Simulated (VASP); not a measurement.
# Al4FeCo3 in VASP: a series of runs, part 2 of 2

VASP 6.6.1.

### Step 4. Single point, PBE, collinear spin, ferromagnetic start

Contents of INCAR:

```
SYSTEM = Al4FeCo3
  PREC = Accurate
  ENCUT = 520
  EDIFF = 1E-6
  ISMEAR = 0
  SIGMA = 0.1
  LREAL = .False.
  LASPH = .True.
  NELM = 150
  ALGO = Normal
  ISIF = 2
  LWAVE = .False.
  LCHARG = .True.
  ISPIN = 2
  MAGMOM = 0 0 0 0 4 3 3 3
  LORBIT = 11
  LMAXMIX = 4
  GGA = PE
  LELF = .True.
  LVHAR = .True.
  NBANDS = 38
```

Contents of KPOINTS:

```
regular mesh
0
Gamma
  4 4 4
  0 0 0
```

Contents of POSCAR:

```
Al4FeCo3
1.0
   -2.8541907000      2.8541907000      2.8541907000
    2.8541907000     -2.8541907000      2.8541907000
    2.8541907000      2.8541907000     -2.8541907000
Al Fe Co
4 1 3
Direct
    0.0000000000      0.5000000000      0.0000000000
    0.5000000000      0.5000000000      0.5000000000
    0.0000000000      0.0000000000      0.5000000000
    0.5000000000      0.0000000000      0.0000000000
    0.0000000000      0.0000000000      0.0000000000
    0.5000000000      0.0000000000      0.5000000000
    0.5000000000      0.5000000000      0.0000000000
    0.0000000000      0.5000000000      0.5000000000
```

Potentials or basis: VASP PAW PBE potentials, release 64 (Al, Fe, Co).

Launch:

```
$ cat potpaw_PBE.64/Al/POTCAR potpaw_PBE.64/Fe/POTCAR potpaw_PBE.64/Co/POTCAR > POTCAR
$ mpirun -np 1 vasp_std > vasp.out
```

OUTCAR:

```text
SYSTEM = Al4FeCo3
   PREC = Accurate
   ENCUT = 520
   EDIFF = 1E-6
   ISMEAR = 0
   LREAL = .False.
   LASPH = .True.
   NELM = 150
   ISIF = 2
   ISPIN = 2
   LORBIT = 11
   GGA = PE

 ion  position               nearest neighbor table
   1  0.000  0.500  0.000-   5 2.47   6 2.47   7 2.47   8 2.47   8 2.47   5 2.47   7 2.47   6 2.47
                             4 2.85   3 2.85   2 2.85   2 2.85   4 2.85   3 2.85
   2  0.500  0.500  0.500-   5 2.47   6 2.47   7 2.47   8 2.47   7 2.47   6 2.47   8 2.47   5 2.47
                             4 2.85   4 2.85   1 2.85   1 2.85   3 2.85   3 2.85
   3  0.000  0.000  0.500-   5 2.47   6 2.47   7 2.47   8 2.47   5 2.47   8 2.47   6 2.47   7 2.47
                             4 2.85   1 2.85   1 2.85   4 2.85   2 2.85   2 2.85
   4  0.500  0.000  0.000-   5 2.47   6 2.47   7 2.47   8 2.47   6 2.47   7 2.47   5 2.47   8 2.47
                             3 2.85   2 2.85   1 2.85   3 2.85   1 2.85   2 2.85
   5  0.000  0.000  0.000-   1 2.47   2 2.47   3 2.47   4 2.47   3 2.47   1 2.47   4 2.47   2 2.47
                             7 2.85   8 2.85   8 2.85   6 2.85   7 2.85   6 2.85
   6  0.500  0.000  0.500-   1 2.47   2 2.47   3 2.47   4 2.47   4 2.47   2 2.47   3 2.47   1 2.47
                             7 2.85   7 2.85   8 2.85   5 2.85   8 2.85   5 2.85
   7  0.500  0.500  0.000-   1 2.47   2 2.47   3 2.47   4 2.47   2 2.47   4 2.47   1 2.47   3 2.47
                             6 2.85   6 2.85   8 2.85   8 2.85   5 2.85   5 2.85
   8  0.000  0.500  0.500-   1 2.47   2 2.47   3 2.47   4 2.47   1 2.47   3 2.47   2 2.47   4 2.47
                             6 2.85   5 2.85   7 2.85   7 2.85   6 2.85   5 2.85

  LATTYP: Found a body centered cubic cell.
 ALAT       =     5.7083814000

  Lattice vectors:

 A1 = (  -2.8541907000,   2.8541907000,   2.8541907000)
 A2 = (   2.8541907000,  -2.8541907000,   2.8541907000)
 A3 = (   2.8541907000,   2.8541907000,  -2.8541907000)

Analysis of symmetry for initial positions (statically):
=====================================================================
 Subroutine PRICEL returns:
 Original cell was already a primitive cell.

 Routine SETGRP: Setting up the symmetry group for a
 body centered cubic supercell.

 Subroutine GETGRP returns: Found 48 space group operations
 (whereof 48 operations were pure point group operations)
 out of a pool of 48 trial point group operations.

The static configuration has the point symmetry O_h .

Analysis of symmetry for dynamics (positions and initial velocities):
=====================================================================
 Subroutine PRICEL returns:
 Original cell was already a primitive cell.

 Routine SETGRP: Setting up the symmetry group for a
 body centered cubic supercell.

 Subroutine GETGRP returns: Found 48 space group operations
 (whereof 48 operations were pure point group operations)
 out of a pool of 48 trial point group operations.

The dynamic configuration has the point symmetry O_h .

Analysis of structural, dynamic, and magnetic symmetry:
=====================================================================
 Subroutine PRICEL returns:
 Original cell was already a primitive cell.

 Routine SETGRP: Setting up the symmetry group for a
 body centered cubic supercell.

 Subroutine GETGRP returns: Found 48 space group operations
 (whereof 48 operations were pure point group operations)
 out of a pool of 48 trial point group operations.

The overall configuration has the point symmetry O_h .

 Subroutine INISYM returns: Found 48 space group operations
 (whereof 48 operations are pure point group operations),
[... 109 lines left out ...]
   IMIX   =      4    mixing-type and parameters
     AMIX     =   0.40;   BMIX     =  1.00
     AMIX_MAG =   1.60;   BMIX_MAG =  1.00
  volume/ion in A,a.u.               =      11.63        78.45
  Fermi-wavevector in a.u.,A,eV,Ry     =   1.303981  2.464166 23.134876  1.700365
  Thomas-Fermi vector in A             =   2.434947
   LORBIT       =     11    0 simple, 1 ext, 2 COOP (PROOUT), +10 PAW based schemes
   GGA     = PE    functional components
   LHFCALC =     F    Hartree Fock is set to
   AEXX    =    0.0000 exact exchange contribution
   IVDW    =     0    specifies the selected vdW correction
   LEPSILON=     F    determine dielectric tensor
   LRPA    =     F    only Hartree local field effects (RPA)
 spin polarized calculation
 Gauss-broadening in eV      SIGMA  =   0.10
  energy-cutoff  :      520.00
  volume of cell :       93.01
 maximum number of plane-waves:      2528
 NGX is ok and might be reduce to    40
   NGX = 19   NGY = 19   NGZ = 19

 number of electron      46.9999981 magnetization      -0.0130386

 number of electron      46.9999981 magnetization       0.0010699

 Free energy of the ion-electron system (eV)
  ---------------------------------------------------
  ext. energy  EPLUGINS =         0.00000000
  ---------------------------------------------------
  free energy    TOTEN  =       -48.82937633 eV

  energy without entropy =      -48.82489974  energy(sigma->0) =      -48.82713804

 E-fermi :   9.6472     XC(G=0): -12.2434

 val. band max:        9.4993905439   @ k =   0.5000   0.5000   0.5000
 cond. band min:       9.7150520442   @ k =   0.5000   0.0000   0.0000
 fundamental gap:      0.2156615003
 Fermi energy:         9.6471673432

 spin component 1

 k-point     1 :       0.0000    0.0000    0.0000
  band No.  band energies     occupation
      1      -0.9705      1.00000
      2       4.8020      1.00000
      3       4.8020      1.00000
      4       4.8020      1.00000
      5       6.9812      1.00000
      6       6.9812      1.00000
[... 293 lines left out ...]
     34      18.4192      0.00000
     35      18.4192      0.00000
 Fermi energy:         9.6471673432

 spin component 2

 k-point     1 :       0.0000    0.0000    0.0000
  band No.  band energies     occupation
      1      -0.9706      1.00000
      2       4.8021      1.00000
      3       4.8021      1.00000
      4       4.8021      1.00000
      5       6.9812      1.00000
      6       6.9812      1.00000
[... 293 lines left out ...]
     34      18.4191      0.00000
     35      18.4191      0.00000
 [bands above 35 left out]

------------------------ aborting loop because EDIFF is reached ----------------------------------------

  FORCE on cell =-STRESS in cart. coord.  units (eV):
  Direction    XX          YY          ZZ          XY          YZ          ZX
  --------------------------------------------------------------------------------------
  -------------------------------------------------------------------------------------
  Total       -0.1178348     -0.1178348     -0.1178348     -0.0000000     -0.0000000     -0.0000000
  in kB       -2.0299028     -2.0299028     -2.0299028     -0.0000000     -0.0000000     -0.0000000
  external PRESSURE =      -2.0299028 kB  Pullay stress =       0.0000000 kB

 VOLUME and BASIS-vectors are now :
 -----------------------------------------------------------------------------
  energy-cutoff  :      520.00
  volume of cell :       93.01
      direct lattice vectors                 reciprocal lattice vectors
    -2.854190700  2.854190700  2.854190700     0.000000000  0.175181007  0.175181007
     2.854190700 -2.854190700  2.854190700     0.175181007  0.000000000  0.175181007
     2.854190700  2.854190700 -2.854190700     0.175181007  0.175181007  0.000000000

 POSITION                                       TOTAL-FORCE (eV/Angst)
 -----------------------------------------------------------------------------------
      1.42710     -1.42710      1.42710        -0.000000     -0.000000      0.000000
      1.42710      1.42710      1.42710        -0.000000     -0.000000      0.000000
      1.42710      1.42710     -1.42710        -0.000000     -0.000000     -0.000000
     -1.42710      1.42710      1.42710        -0.000000     -0.000000      0.000000
      0.00000      0.00000      0.00000         0.000000     -0.000000      0.000000
      0.00000      2.85419      0.00000         0.000000     -0.000000     -0.000000
      0.00000      0.00000      2.85419        -0.000000      0.000000     -0.000000
      2.85419      0.00000      0.00000        -0.000000      0.000000      0.000000
 -----------------------------------------------------------------------------------
    total drift:                               -0.000000     -0.000000      0.000000

  FREE ENERGIE OF THE ION-ELECTRON SYSTEM (eV)
  ---------------------------------------------------
  free  energy   TOTEN  =       -48.8293763281 eV

  energy  without entropy=      -48.8248997442  energy(sigma->0) =      -48.82713804

 total charge

# of ion       s       p       d       tot
------------------------------------------
    1        0.397   0.431   0.000   0.827
    2        0.397   0.431   0.000   0.827
    3        0.397   0.431   0.000   0.827
    4        0.397   0.431   0.000   0.827
    5        0.423   0.510   6.541   7.475
    6        0.437   0.500   7.503   8.440
    7        0.437   0.500   7.503   8.440
    8        0.437   0.500   7.503   8.440
--------------------------------------------------
tot          3.322   3.732  29.049  36.103

 magnetization (x)

# of ion       s       p       d       tot
------------------------------------------
    1       -0.000  -0.000   0.000  -0.000
    2       -0.000  -0.000   0.000  -0.000
    3       -0.000  -0.000   0.000  -0.000
    4       -0.000  -0.000   0.000  -0.000
    5        0.000   0.000   0.001   0.001
    6       -0.000  -0.000  -0.000  -0.000
    7       -0.000  -0.000  -0.000  -0.000
    8       -0.000  -0.000  -0.000  -0.000
--------------------------------------------------
tot         -0.000  -0.000   0.001   0.000
```

It took 62 s on 1 thread of AMD EPYC 9R45 (Zen 5), shared host; peak memory 0.27 GiB.

Results:

```
Free energy                                           : -48.8294 eV
Pressure                                              : -0.2 GPa
Net moment                                            : 0.00 μB per cell
Valence electrons inside the program's atomic spheres : Al 0.83; Fe 7.47; Co 8.44
```

Caveat: the k points lie up to 0.39 Å⁻¹ apart; the moments typed at the start vanished in this run.

### Step 5. Single point, PBE

Contents of INCAR:

```
SYSTEM = Al4FeCo3
  PREC = Accurate
  ENCUT = 520
  EDIFF = 1E-6
  ISMEAR = 0
  SIGMA = 0.1
  LREAL = .FALSE.
  LASPH = .TRUE.
  NELM = 60
  ALGO = Fast
  ISIF = 2
  LWAVE = .FALSE.
  LCHARG = .FALSE.
  GGA = PE
  NBANDS = 34
```

Contents of KPOINTS:

```
Automatic mesh
0
G
  10 10 10
  0 0 0
```

POSCAR is that of step 4.

Potentials or basis: VASP PAW PBE potentials, release 64 (Al, Fe, Co).

Launch:

```
$ cat potpaw_PBE.64/Al/POTCAR potpaw_PBE.64/Fe/POTCAR potpaw_PBE.64/Co/POTCAR > POTCAR
$ mpirun -np 1 vasp_std > vasp.out
```

OUTCAR:

```text
SYSTEM = Al4FeCo3
   PREC = Accurate
   ENCUT = 520
   EDIFF = 1E-6
   ISMEAR = 0
   LREAL = .FALSE.
   LASPH = .TRUE.
   NELM = 60
   ISIF = 2
   GGA = PE

 ion  position               nearest neighbor table
   1  0.000  0.500  0.000-   5 2.47   6 2.47   7 2.47   8 2.47   8 2.47   5 2.47   7 2.47   6 2.47
                             4 2.85   3 2.85   2 2.85   2 2.85   4 2.85   3 2.85
   2  0.500  0.500  0.500-   5 2.47   6 2.47   7 2.47   8 2.47   7 2.47   6 2.47   8 2.47   5 2.47
                             4 2.85   4 2.85   1 2.85   1 2.85   3 2.85   3 2.85
   3  0.000  0.000  0.500-   5 2.47   6 2.47   7 2.47   8 2.47   5 2.47   8 2.47   6 2.47   7 2.47
                             4 2.85   1 2.85   1 2.85   4 2.85   2 2.85   2 2.85
   4  0.500  0.000  0.000-   5 2.47   6 2.47   7 2.47   8 2.47   6 2.47   7 2.47   5 2.47   8 2.47
[... 1113 lines left out ...]

 VOLUME and BASIS-vectors are now :
 -----------------------------------------------------------------------------
  energy-cutoff  :      520.00
  volume of cell :       93.01
      direct lattice vectors                 reciprocal lattice vectors
    -2.854190700  2.854190700  2.854190700     0.000000000  0.175181007  0.175181007
     2.854190700 -2.854190700  2.854190700     0.175181007  0.000000000  0.175181007
     2.854190700  2.854190700 -2.854190700     0.175181007  0.175181007  0.000000000

 POSITION                                       TOTAL-FORCE (eV/Angst)
 -----------------------------------------------------------------------------------
      1.42710     -1.42710      1.42710        -0.000000     -0.000000     -0.000000
      1.42710      1.42710      1.42710        -0.000000     -0.000000     -0.000000
      1.42710      1.42710     -1.42710        -0.000000     -0.000000     -0.000000
     -1.42710      1.42710      1.42710        -0.000000     -0.000000     -0.000000
      0.00000      0.00000      0.00000        -0.000000     -0.000000     -0.000000
      0.00000      2.85419      0.00000         0.000000     -0.000000      0.000000
      0.00000      0.00000      2.85419        -0.000000      0.000000     -0.000000
      2.85419      0.00000      0.00000        -0.000000      0.000000     -0.000000
 -----------------------------------------------------------------------------------
    total drift:                               -0.000000     -0.000000      0.000000

  FREE ENERGIE OF THE ION-ELECTRON SYSTEM (eV)
  ---------------------------------------------------
  free  energy   TOTEN  =       -48.7736831987 eV

  energy  without entropy=      -48.7622016025  energy(sigma->0) =      -48.76794240
```

stdout:

```text
POSCAR found type information on POSCAR AlFeCo
 POSCAR found :  3 types and       8 ions
 scaLAPACK will be used
 LDA part: xc-table for (Slater+PW92), standard interpolation
 POSCAR, INCAR and KPOINTS ok, starting setup
 FFT: planning ... GRIDC
 FFT: planning ... GRID_SOFT
 FFT: planning ... GRID
 WAVECAR not read
 entering main loop
```

It took 2.1 min on 1 thread of AMD EPYC 9R45 (Zen 5), shared host; peak memory 0.3 GiB.

Results:

* Free energy: -48.7737 eV
* Pressure: 0.0 GPa
* Band gap on the k mesh: zero (an odd number of electrons rules out a gap without spin polarisation)

Caveat: the run has no spin polarisation. Spin polarisation is off, so any magnetic state and its effect on volume and gap are missing.

### Step 6. Single point, PBE

Contents of INCAR:

```
SYSTEM = Al4FeCo3
  PREC = Accurate
  ENCUT = 520
  EDIFF = 1E-7
  ISMEAR = 0
  SIGMA = 0.2
  LREAL = .FALSE.
  LASPH = .TRUE.
  NELM = 80
  ALGO = Fast
  ISIF = 2
  LWAVE = .FALSE.
  LCHARG = .TRUE.
  GGA = PE
  LELF = .TRUE.
  LVHAR = .TRUE.
  NBANDS = 34
```

Contents of KPOINTS:

```
Automatic mesh
0
G
  6 6 6
  0 0 0
```

Contents of POSCAR:

```
Al4FeCo3
1.0
   -2.8544385400      2.8548864808      2.8544449755
    2.8540872366     -2.8551376018      2.8543458408
    2.8539564603      2.8546524831     -2.8546970550
Al Fe Co
4 1 3
Direct
   -0.0000069125      0.5000178099      1.0000276384
    0.5000079925      0.4999937036      0.5000072888
    0.9999989358      0.9999821226      0.4999622365
    0.4999825375     -0.0000055660     -0.0000098284
    0.0000107671      0.0000270904     -0.0000062128
    0.5000269411      0.0000076293      0.5000060750
    0.4999879900      0.5000065028      0.0000084688
   -0.0000082515      0.4999707073      0.5000043338
```

Potentials or basis: VASP PAW PBE potentials, release 64 (Al, Fe, Co).

Launch:

```
$ cat potpaw_PBE.64/Al/POTCAR potpaw_PBE.64/Fe/POTCAR potpaw_PBE.64/Co/POTCAR > POTCAR
$ mpirun -np 1 vasp_std > vasp.out
```

OUTCAR:

```text
SYSTEM = Al4FeCo3
   PREC = Accurate
   ENCUT = 520
   EDIFF = 1E-7
   ISMEAR = 0
   LREAL = .FALSE.
   LASPH = .TRUE.
   NELM = 80
   ISIF = 2
   GGA = PE

 ion  position               nearest neighbor table
   1  1.000  0.500  0.000-   6 2.47   6 2.47   8 2.47   5 2.47   8 2.47   7 2.47   5 2.47   7 2.47
                             3 2.85   3 2.85   4 2.85   4 2.85   2 2.85   2 2.85
   2  0.500  0.500  0.500-   5 2.47   5 2.47   7 2.47   7 2.47   6 2.47   8 2.47   6 2.47   8 2.47
                             4 2.85   4 2.85   3 2.85   3 2.85   1 2.85   1 2.85
   3  1.000  1.000  0.500-   7 2.47   7 2.47   5 2.47   8 2.47   5 2.47   6 2.47   6 2.47   8 2.47
                             1 2.85   2 2.85   1 2.85   2 2.85   4 2.85   4 2.85
   4  0.500  1.000  1.000-   8 2.47   8 2.47   6 2.47   6 2.47   5 2.47   7 2.47   7 2.47   5 2.47
[... 1118 lines left out ...]

 VOLUME and BASIS-vectors are now :
 -----------------------------------------------------------------------------
  energy-cutoff  :      520.00
  volume of cell :       93.03
      direct lattice vectors                 reciprocal lattice vectors
    -2.854438540  2.854886481  2.854444975     0.000025665  0.175153226  0.175176150
     2.854087237 -2.855137602  2.854345841     0.175202151  0.000022527  0.175179226
     2.853956460  2.854652483 -2.854697055     0.175206259  0.175160284  0.000018487

 POSITION                                       TOTAL-FORCE (eV/Angst)
 -----------------------------------------------------------------------------------
     -1.42725      1.42733      4.28157        -0.000554     -0.000215      0.000525
      1.42678      1.42726      1.42703         0.000495     -0.000171      0.000218
      1.42647      1.42702      4.28150         0.000727      0.000943     -0.000325
      4.28083      1.42690      1.42683        -0.000326      0.000203      0.000373
      2.85399      2.85459     -2.85457        -0.000526      0.000075     -0.001123
     -0.00028      2.85484     -0.00004         0.000227     -0.000308     -0.000666
     -0.00010     -0.00015      2.85436        -0.000709     -0.000130      0.000001
     -0.00046      2.85472      2.85415         0.000667     -0.000399      0.000997
 -----------------------------------------------------------------------------------
    total drift:                               -0.000000      0.000002     -0.000002

  FREE ENERGIE OF THE ION-ELECTRON SYSTEM (eV)
  ---------------------------------------------------
  free  energy   TOTEN  =       -48.7960481880 eV

  energy  without entropy=      -48.7431611174  energy(sigma->0) =      -48.76960465
```

Run time: 6.2 min. Hardware: 1 thread of AMD EPYC 9R45 (Zen 5), shared host; peak memory 0.44 GiB.

Results:

```yaml
Free_energy: -48.7960 eV
Pressure: 0.0 GPa
Band_gap_on_the_k_mesh: zero (an odd number of electrons rules out a gap without spin polarisation)
```

Caveat: the run has no spin polarisation. Spin polarisation is off, so any magnetic state and its effect on volume and gap are missing.

### Step 7. Overview

```csv
k mesh,smearing,gap on the mesh (eV),pressure (GPa)
4 × 4 × 4,gaussian 0.1 eV,none,-0.2
6 × 6 × 6,gaussian 0.2 eV,none,0.0
10 × 10 × 10,gaussian 0.1 eV,none,0.0
```

Alike in all rows: task single point; level PBE; potentials or basis VASP PAW PBE potentials, release 64 (Al, Fe, Co); no spin polarisation; cell a = 4.944 Å, angles 109.5°, 8 atoms; cutoff (eV) 520.

Caveats: some runs use coarse meshes; the run has no spin polarisation.

Total energies depend on the potentials used, so only differences within one code and one set of settings carry meaning.

The gap in the log of VASP goes by the Fermi energy; the results here count the filled bands.